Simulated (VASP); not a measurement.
# Si2Ni (Fm-3m) in VASP: single point with PBE

Aim: the single point of Si2Ni with PBE.

All numbers are computed with VASP 6.6.1; they aren't measurements. Logs are shortened: lines on timing, memory, paths and dates and some standing lists are left out, and cuts for length are marked.

### Step 1. The cell of the first run

It takes space group Fm-3m (No. 225, cubic). The conventional cell has a = 5.446 Å, b = 5.446 Å, c = 5.446 Å, α = 90.00°, β = 90.00°, γ = 90.00°. Ni (site symmetry m-3m) has 8 Si at 2.36 Å within 3.1 Å. Si (site symmetry -43m) has 4 Ni at 2.36 Å and 6 Si at 2.72 Å within 3.1 Å.

### Step 2. Single point, PBE

POSCAR reads:

```
Si2Ni
1.0
    0.0000000000      2.7231338200      2.7231338200
    2.7231338200      0.0000000000      2.7231338200
    2.7231338200      2.7231338200      0.0000000000
Ni Si
1 2
Direct
    0.0000000000      0.0000000000      0.0000000000
    0.2500000000      0.2500000000      0.2500000000
    0.7500000000      0.7500000000      0.7500000000
```

INCAR.step1 reads:

```
  ALGO = Normal
  EDIFF = 1E-6
  ENCUT = 520
  GGA = PE
  GGA_COMPAT = False
  ISIF = 2
  ISMEAR = 0
  LASPH = True
  LCHARG = True
  LMAXMIX = 4
  LORBIT = 11
  LREAL = False
  LWAVE = False
  NBANDS = 16
  NEDOS = 2001
  NELM = 120
  PREC = Accurate
  SIGMA = 0.1
```

KPOINTS.step1 reads:

```
k-points
0
Gamma
  14 14 14
```

INCAR.step2 reads:

```
  ALGO = Normal
  EDIFF = 1E-6
  ENCUT = 520
  GGA = PE
  GGA_COMPAT = False
  ICHARG = 11
  ISIF = 2
  ISMEAR = -5
  LASPH = True
  LCHARG = False
  LMAXMIX = 4
  LORBIT = 11
  LREAL = False
  LWAVE = False
  NBANDS = 16
  NEDOS = 2001
  NELM = 120
  PREC = Accurate
  SIGMA = 0.1
```

KPOINTS.step2 reads:

```
k-points
0
Gamma
  21 21 21
```

Potentials or basis: VASP PAW PBE potentials, release 64 (Ni, Si).

The run is started by

```console
$ cat potpaw_PBE.64/Ni/POTCAR potpaw_PBE.64/Si/POTCAR > POTCAR
$ cp INCAR.step1 INCAR
$ cp KPOINTS.step1 KPOINTS
$ mpirun -np 1 vasp_std > vasp.out
$ cp INCAR.step2 INCAR
$ cp KPOINTS.step2 KPOINTS
$ mpirun -np 1 vasp_std > vasp.out
```

OUTCAR:

```text
EDIFF = 1E-6
   ENCUT = 520
   GGA = PE
   ICHARG = 11
   ISIF = 2
   ISMEAR = -5
   LASPH = True
   LORBIT = 11
   LREAL = False
   NELM = 120
   PREC = Accurate

 ion  position               nearest neighbor table
   1  0.000  0.000  0.000-   3 2.36   3 2.36   3 2.36   2 2.36   3 2.36   2 2.36   2 2.36   2 2.36

   2  0.250  0.250  0.250-   1 2.36   1 2.36   1 2.36   1 2.36   3 2.72   3 2.72   3 2.72   3 2.72
                             3 2.72   3 2.72
   3  0.750  0.750  0.750-   1 2.36   1 2.36   1 2.36   1 2.36   2 2.72   2 2.72   2 2.72   2 2.72
                             2 2.72   2 2.72

  LATTYP: Found a face centered cubic cell.
 ALAT       =     5.4462676400

  Lattice vectors:

 A1 = (   0.0000000000,   2.7231338200,   2.7231338200)
 A2 = (   2.7231338200,   0.0000000000,   2.7231338200)
 A3 = (   2.7231338200,   2.7231338200,   0.0000000000)

Analysis of symmetry for initial positions (statically):
=====================================================================
 Subroutine PRICEL returns:
 Original cell was already a primitive cell.

 Routine SETGRP: Setting up the symmetry group for a
 face centered cubic supercell.

 Subroutine GETGRP returns: Found 48 space group operations
 (whereof 48 operations were pure point group operations)
 out of a pool of 48 trial point group operations.

The static configuration has the point symmetry O_h .

Analysis of symmetry for dynamics (positions and initial velocities):
=====================================================================
 Subroutine PRICEL returns:
 Original cell was already a primitive cell.

 Routine SETGRP: Setting up the symmetry group for a
 face centered cubic supercell.

 Subroutine GETGRP returns: Found 48 space group operations
 (whereof 48 operations were pure point group operations)
 out of a pool of 48 trial point group operations.

The dynamic configuration has the point symmetry O_h .

 Subroutine INISYM returns: Found 48 space group operations
 (whereof 48 operations are pure point group operations),
 and found     1 'primitive' translations

----------------------------------------------------------------------------------------

                                     Primitive cell

  volume of cell :      40.3866

  direct lattice vectors                    reciprocal lattice vectors
     0.000000000  2.723133820  2.723133820    -0.183611983  0.183611983  0.183611983
     2.723133820  0.000000000  2.723133820     0.183611983 -0.183611983  0.183611983
[... 100 lines left out ...]
   NELECT =      18.0000    total number of electrons
   NUPDOWN=      -1.0000    fix difference up-down
   EMIN   =  10.00;   EMAX   =-10.00  energy-range for DOS
   EFERMI =   0.00;   METHOD = LEGACY
   ISMEAR =    -5;   SIGMA  =   0.10  broadening in eV -4-tet -1-fermi 0-gaus
   EFERMI_NEDOS =   21; number of points for ismear=-14 and -15
   IALGO  =     38    algorithm
   IMIX   =      4    mixing-type and parameters
     AMIX     =   0.40;   BMIX     =  1.00
     AMIX_MAG =   1.60;   BMIX_MAG =  1.00
  volume/ion in A,a.u.               =      13.46        90.85
  Fermi-wavevector in a.u.,A,eV,Ry     =   1.250509  2.363119 21.276407  1.563772
  Thomas-Fermi vector in A             =   2.384500
   LORBIT       =     11    0 simple, 1 ext, 2 COOP (PROOUT), +10 PAW based schemes
   GGA     = PE    functional components
   LHFCALC =     F    Hartree Fock is set to
   AEXX    =    0.0000 exact exchange contribution
   IVDW    =     0    specifies the selected vdW correction
   LEPSILON=     F    determine dielectric tensor
   LRPA    =     F    only Hartree local field effects (RPA)
 non-spin polarized calculation
 Fermi weights with tetrahedron method with Bloechl corrections
  energy-cutoff  :      520.00
  volume of cell :       40.39
 maximum number of plane-waves:      1104
 NGX is ok and might be reduce to    30

 number of electron      17.9999991 magnetization

 Free energy of the ion-electron system (eV)
  ---------------------------------------------------
  ext. energy  EPLUGINS =         0.00000000
  ---------------------------------------------------
  free energy    TOTEN  =       -17.36897921 eV

  energy without entropy =      -17.36897921  energy(sigma->0) =      -17.36897921

 E-fermi :  10.1128     XC(G=0): -11.4844

 val. band max:       10.1474176277   @ k =   0.1905   0.0476   0.0000
 cond. band min:      10.0185344012   @ k =   0.2381   0.1905   0.0476
 fundamental gap:     -0.1288832265
 Fermi energy:        10.1127941407

 k-point     1 :       0.0000    0.0000    0.0000
  band No.  band energies     occupation
      1      -3.5147      2.00000
      2       5.0730      2.00000
      3       5.0730      2.00000
      4       5.0730      2.00000
      5       6.7437      2.00000
      6       6.7437      2.00000
[... 433 lines left out ...]
      3       5.3882      2.00000
      4       5.5163      2.00000
      5       6.6905      2.00000
      6       6.7255      2.00000
[... 8 lines left out ...]
     15      17.8319      0.00000
     16      19.1243      0.00000

 [... further k-points ...]

------------------------ aborting loop because EDIFF is reached ----------------------------------------

  FORCE on cell =-STRESS in cart. coord.  units (eV):
  Direction    XX          YY          ZZ          XY          YZ          ZX
  --------------------------------------------------------------------------------------
  -------------------------------------------------------------------------------------
  Total       -0.5619954     -0.5619954     -0.5619954      0.0000000      0.0000000      0.0000000
  in kB      -22.2949428    -22.2949428    -22.2949428      0.0000000      0.0000000      0.0000000
  external PRESSURE =     -22.2949428 kB  Pullay stress =       0.0000000 kB

 VOLUME and BASIS-vectors are now :
 -----------------------------------------------------------------------------
  energy-cutoff  :      520.00
  volume of cell :       40.39
      direct lattice vectors                 reciprocal lattice vectors
     0.000000000  2.723133820  2.723133820    -0.183611983  0.183611983  0.183611983
     2.723133820  0.000000000  2.723133820     0.183611983 -0.183611983  0.183611983
     2.723133820  2.723133820  0.000000000     0.183611983  0.183611983 -0.183611983

 POSITION                                       TOTAL-FORCE (eV/Angst)
 -----------------------------------------------------------------------------------
      0.00000      0.00000      0.00000        -0.000000     -0.000000     -0.000000
      1.36157      1.36157      1.36157         0.000000      0.000000      0.000000
      4.08470      4.08470      4.08470        -0.000000     -0.000000     -0.000000
 -----------------------------------------------------------------------------------
    total drift:                                0.000000     -0.000000     -0.000000

  FREE ENERGIE OF THE ION-ELECTRON SYSTEM (eV)
  ---------------------------------------------------
  free  energy   TOTEN  =       -17.3689792065 eV

  energy  without entropy=      -17.3689792065  energy(sigma->0) =      -17.36897921

 total charge

# of ion       s       p       d       tot
------------------------------------------
    1        0.548   0.769   8.432   9.749
    2        0.744   0.831   0.000   1.574
    3        0.744   0.831   0.000   1.574
--------------------------------------------------
tot          2.035   2.431   8.432  12.898
```

It took 3 min on 1 thread of Intel Xeon 8481C, shared host; peak memory 0.3 GiB.

What came out:

| Item | Value |
| --- | --- |
| Valence electrons inside the program's atomic spheres | Ni 9.75; Si 1.57 |

Levels at points of the mesh, in eV from the Fermi level:
| k point | band 5 | band 6 | band 7 | band 8 | band 9 | band 10 | band 11 | band 12 | band 13 | band 14 |
| --- | --- | --- | --- | --- | --- | --- | --- | --- | --- | --- |
| (0.00, 0.00, 0.00) | -3.37 | -3.37 | -0.46 | 1.69 | 1.69 | 1.69 | 2.34 | 2.34 | 2.34 | 4.69 |
